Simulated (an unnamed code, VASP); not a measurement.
# One calculation of Rh, two programs

```
CELL_PARAMETERS angstrom
4.13011 2.38452 1.47653
-4.13011 2.38452 1.47653
0.00000 -4.76904 1.47653
ATOMIC_POSITIONS crystal
Rh 0.43782 0.25000 0.06218
Rh 0.06218 0.43782 0.25000
Rh 0.25000 0.06218 0.43782
Rh 0.56218 0.75000 0.93782
Rh 0.93782 0.56218 0.75000
Rh 0.75000 0.93782 0.56218
```

Alike in both runs: functional PBE; k mesh 6 × 6 × 6; occupations gaussian, width 0.1 eV; no spin polarisation.

The unnamed code relaxed the structure, and its values are those at the end. VASP's run is a single point on that final structure, the one shown.

|  | VASP | unnamed code |
| --- | --- | --- |
| version | VASP 6.6.1 | unnamed code |
| potentials or method | VASP PAW PBE potentials, release 64 (Rh_pv) | scalar-relativistic, plane waves, PAW |
| plane-wave cutoff (eV) | 520 | 420 |
| valence electrons in the cell | 90 | 102 |

```csv
,VASP,unnamed code,unnamed code less VASP
gap on the k mesh at the Fermi level (eV),none,none,-
pressure (GPa),0.1,0.0,-0.05
rms of the force components (eV/Å),0.004,0.006,+0.0020
```

A gap of «none» marks a metal or a gap that the smearing closes. VASP's potentials hold 90 valence electrons a cell and the unnamed code's 102, so a difference there can come from the potentials and not from the codes.
